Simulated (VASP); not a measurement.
Here is a VASP 6.6.1 calculation.

File INCAR:

```
SYSTEM = AlRu
PREC     = Accurate       ! precision mode
ENCUT    = 500            ! plane-wave cutoff, eV
EDIFF    = 1E-6           ! SCF threshold, eV
ISMEAR   = -1             ! smearing method
SIGMA    = 0.05           ! smearing width, eV
LREAL    = .False.        ! projectors in reciprocal space
LASPH    = .True.         ! aspherical terms in the spheres
NELM     = 120            ! most SCF steps
ALGO     = Normal         ! electronic algorithm
ISIF     = 2              ! what is computed and relaxed
LWAVE    = .False.        ! write WAVECAR
LCHARG   = .False.        ! write CHGCAR
GGA      = PE             ! functional
IVDW     = 12             ! dispersion correction
NBANDS   = 16             ! bands
GGA_COMPAT= .False.
```

KPOINTS

```
Automatic mesh
0
Gamma
  9 9 9
  0 0 0
```

Contents of POSCAR:

```
AlRu
1.0
    2.9733506234      0.0000000000      0.0000000000
    0.0000000000      2.9733506234      0.0000000000
    0.0000000000      0.0000000000      2.9733506234
Ru Al
1 1
Direct
    0.5000000000      0.5000000000      0.5000000000
    0.0000000000      0.0000000000      0.0000000000
```

Potentials or basis: VASP PAW PBE potentials, release 64 (Ru_pv, Al).

Launch:

```bash
$ cat potpaw_PBE.64/Ru_pv/POTCAR potpaw_PBE.64/Al/POTCAR > POTCAR
$ mpirun -np 1 vasp_std > vasp.out
```

Task: Estimate the pressure.

Result: -0.1 GPa.

Task: What does it give for the dispersion energy per atom?

Result: -0.525 eV.

Task: Estimate the band gap on the k mesh.

Result: Zero (an odd number of electrons rules out a gap without spin polarisation).

The PBE+D3(BJ) single point behind this (2 atoms in its input) took 9.2 s of wall time on one MPI rank of Intel Xeon 8259CL. The host was shared with other jobs.
